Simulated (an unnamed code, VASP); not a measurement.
## Two plane-wave programs on Al

```
CELL_PARAMETERS angstrom
0.03795 2.02398 2.02398
2.02398 0.03795 2.02398
2.06193 2.06193 0.00000
ATOMIC_POSITIONS crystal
Al 0.00000 0.00000 0.00000
```

Change from the starting cell: strain +0.0375 x Voigt [0, 0, 0, 0, 0, 1], atoms carried along.

Alike in both runs: task single point; functional r2SCAN; k mesh 20 × 20 × 20; occupations gaussian, width 0.15 eV; no spin polarisation.

```csv
,VASP,unnamed code
version,VASP 6.6.1,unnamed code
potentials or method,"VASP PAW PBE potentials, release 64 (Al)","scalar-relativistic, plane waves, PAW"
plane-wave cutoff (eV),520,500
valence electrons in the cell,3,3
```

|  | VASP | unnamed code | unnamed code less VASP |
| --- | --- | --- | --- |
| gap on the k mesh at the Fermi level (eV) | none | none | - |
| pressure (GPa) | -3.6 | -3.3 | +0.29 |
| traceless stress, the component that is largest in VASP (GPa) | -1.42 | -1.42 | -0.009 |

VASP's potentials were made for PBE, not for r2SCAN. A gap of «none» marks a metal or a gap that the smearing closes. The functional is the same, so the differences come from potentials, cutoffs and numerics.

Run times:

|  | VASP | unnamed code |
| --- | --- | --- |
| wall time | not given | 16 s |
| run on | 1 core | 1 thread |
| processor | AMD EPYC 7571 | Arm Neoverse V1 |
| launch command | `mpirun -np 1 vasp_std > vasp.out` | `dft run input.yaml --threads 1 --pin off --max-ram 2560MiB --backend cpu --events-out ev --progress --plain --runs-dir out` |

Each run was timed once on a shared host, so it is rough. A time includes anything else that the run computed. The unnamed code was a development build.
